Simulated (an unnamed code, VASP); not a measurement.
# AlN in VASP and in the unnamed code

INCAR

```
SYSTEM = AlN
  PREC = Accurate
  ENCUT = 520
  EDIFF = 1E-6
  ISMEAR = 0
  SIGMA = 0.05
  LREAL = .False.
  LASPH = .True.
  NELM = 100
  ALGO = Normal
  ISIF = 2
  LWAVE = .False.
  LCHARG = .False.
  GGA = CA
  NBANDS = 26
```

File KPOINTS:

```
regular mesh
0
Gamma
  8 6 4
  0 0 0
```

File POSCAR:

```
AlN
1.0
   -1.6378403119      2.8368226349      0.0000000000
    0.0000000000      0.0000000000      4.1006264518
    4.9135209358      2.8368226349      0.0000000000
Al N
4 4
Direct
    0.4584326234      0.7500000000      0.0771014179
    1.0000000000      0.7500000000      0.6666666667
    0.0000000000      0.2500000000      0.3333333333
    0.5000000000      0.2500000000      0.8333333333
    0.5000000000      0.2500000000      0.1666666667
    1.0000000000      0.2500000000      0.6666666667
    0.0000000000      0.7500000000      0.3333333333
    0.5000000000      0.7500000000      0.8333333333
```

Input for the unnamed code:

```yaml
crystal:
  lattice:
    - [-1.6378403119, 2.8368226349, 0.0]
    - [0.0, 0.0, 4.1006264518]
    - [4.9135209358, 2.8368226349, 0.0]
  atoms:
    - { symbol: Al, position: [0.4584326234, 0.75, 0.0771014179] }
    - { symbol: Al, position: [1.0, 0.75, 0.6666666667] }
    - { symbol: Al, position: [0.0, 0.25, 0.3333333333] }
    - { symbol: Al, position: [0.5, 0.25, 0.8333333333] }
    - { symbol: "N", position: [0.5, 0.25, 0.1666666667] }
    - { symbol: "N", position: [1.0, 0.25, 0.6666666667] }
    - { symbol: "N", position: [0.0, 0.75, 0.3333333333] }
    - { symbol: "N", position: [0.5, 0.75, 0.8333333333] }
basis:
  ecutwfc: 420
kpoints:
  mp_grid: { grid: [8, 6, 4] }
hamiltonian:
  xc: lda
  pseudopotentials: { kind: paw, paw: { folder: soft_1 } }
scf:
  occupations: { method: gaussian, width: 0.05 }
output:
  forces: true
  stress: true
  eigenvalues: true
```

Alike in both runs: task single point; functional LDA; k mesh 8 × 6 × 4; occupations gaussian, width 0.05 eV; no spin polarisation.

|  | VASP | unnamed code |
| --- | --- | --- |
| version | VASP 6.6.1 | unnamed code |
| potentials or method | VASP PAW LDA potentials, release 64 (Al, N), cutoff 520 eV | scalar-relativistic, plane waves, PAW |
| valence electrons in the cell | 32 | 32 |

```tsv
	VASP	unnamed code	unnamed code less VASP
gap on the k mesh at the Fermi level (eV)	2.08	2.07	-0.010
least direct gap on the mesh (eV)	2.15	2.14	-0.011
pressure (GPa)	20.9	20.2	-0.77
traceless stress, the component that is largest in VASP (GPa)	31.00	30.64	-0.358
rms of the force components (eV/Å)	7.776	7.732	-0.0443
```

LDA's correlation is that of Perdew and Zunger in VASP and of Perdew and Wang (1992) in the unnamed code. Atom by atom the forces differ by 0.047 eV/Å (rms over components).

Cost of the runs:

|  | VASP | unnamed code |
| --- | --- | --- |
| wall time | not given | 13 s |
| run on | 1 core | 2 threads |
| processor | Intel Xeon 6975P-C (Granite Rapids) | Arm Neoverse N1 |
| launch command | `mpirun -np 1 vasp_std > vasp.out` | `dft run input.yaml --threads 2 --pin off --max-ram 4096MiB --backend cpu --events-out ev --progress --plain --runs-dir out` |

Each run was timed once on a host shared with other jobs, which can slow it. A time includes anything else that the run computed. The unnamed code was a development build.
